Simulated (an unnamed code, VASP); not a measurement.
Given: the input of a run of VASP 6.6.1 on HgSe.

The input INCAR:

```
SYSTEM = HgSe
PREC = Accurate
ENCUT = 500
EDIFF = 1E-6
ISMEAR = -1
SIGMA = 0.06
LREAL = .False.
LASPH = .True.
NELM = 120
ALGO = Normal
ISIF = 2
LWAVE = .False.
LCHARG = .True.
GGA = PE
LELF = .True.
LVHAR = .True.
NBANDS = 16
GGA_COMPAT = .False.
```

KPOINTS

```
Automatic mesh
0
Gamma
  4 4 4
  0 0 0
```

File POSCAR:

```
HgSe
1.0
    0.0000000000      3.0390000000      3.0390000000
    3.0390000000      0.0000000000      3.0390000000
    3.0390000000      3.0390000000      0.0000000000
Hg Se
1 1
Direct
    0.0000000000      0.0000000000      0.0000000000
    0.7500000000      0.7500000000      0.7500000000
```

Potentials or basis: VASP PAW PBE potentials, release 64 (Hg, Se).

The run is started by

```bash
$ cat potpaw_PBE.64/Hg/POTCAR potpaw_PBE.64/Se/POTCAR > POTCAR
$ mpirun -np 1 vasp_std > vasp.out
```

Question: Translate it to the unnamed code. Potentials there: all-electron LAPW, scalar-relativistic.

Answer: As run (the cutoff follows the program's own potentials):

File input.yaml:

```yaml
crystal:
  lattice:
    - [0.0, 3.039, 3.039]
    - [3.039, 0.0, 3.039]
    - [3.039, 3.039, 0.0]
  atoms:
    - { symbol: Hg, position: [0.0, 0.0, 0.0] }
    - { symbol: Se, position: [0.75, 0.75, 0.75] }
kpoints:
  mp_grid: { grid: [4, 4, 4] }
scf:
  occupations: { method: fermi_dirac, width: 0.06 }
hamiltonian:
  xc: pbe
  pseudopotentials: { kind: all_electron, lapw: { basis_error: 0.002 } }
output:
  forces: true
  stress: true
  eigenvalues: true
```

Potentials or basis: all-electron LAPW, scalar-relativistic.

Run with:

```bash
$ dft run input.yaml --threads 1 --pin off --max-ram 3072MiB --backend cpu --events-out ev --progress --plain --runs-dir out
```

Both were run:

|  | VASP | unnamed code | unnamed code less VASP |
| --- | --- | --- | --- |
| gap on the k mesh at the Fermi level (eV) | none | none | - |
| pressure (GPa) | 5.4 | 5.1 | -0.30 |

A gap of «none» marks a metal or a gap that the smearing closes. The unnamed code ran all-electron here, and VASP with PAW potentials.

The k mesh is coarse, so the values compare programs but aren't converged. Neither program's run includes spin-orbit coupling. Noted on the unnamed code's run: the k mesh is thin for a metal, which can move the energy by tens of meV per atom.

Cost of the runs:

|  | VASP | unnamed code |
| --- | --- | --- |
| wall time | not given | 5.3 s |
| run on | 1 core | 1 thread |
| processor | Intel Xeon Platinum 8375C (Ice Lake) | Intel Xeon Platinum 8488C (Sapphire Rapids) |
| launch command | `mpirun -np 1 vasp_std > vasp.out` | `dft run input.yaml --threads 1 --pin off --max-ram 3072MiB --backend cpu --events-out ev --progress --plain --runs-dir out` |

Each run was timed once on a host shared with other jobs, which can slow it. A run may also have computed things that aren't shown. The unnamed code was a development build. These times show the scale of the cost.
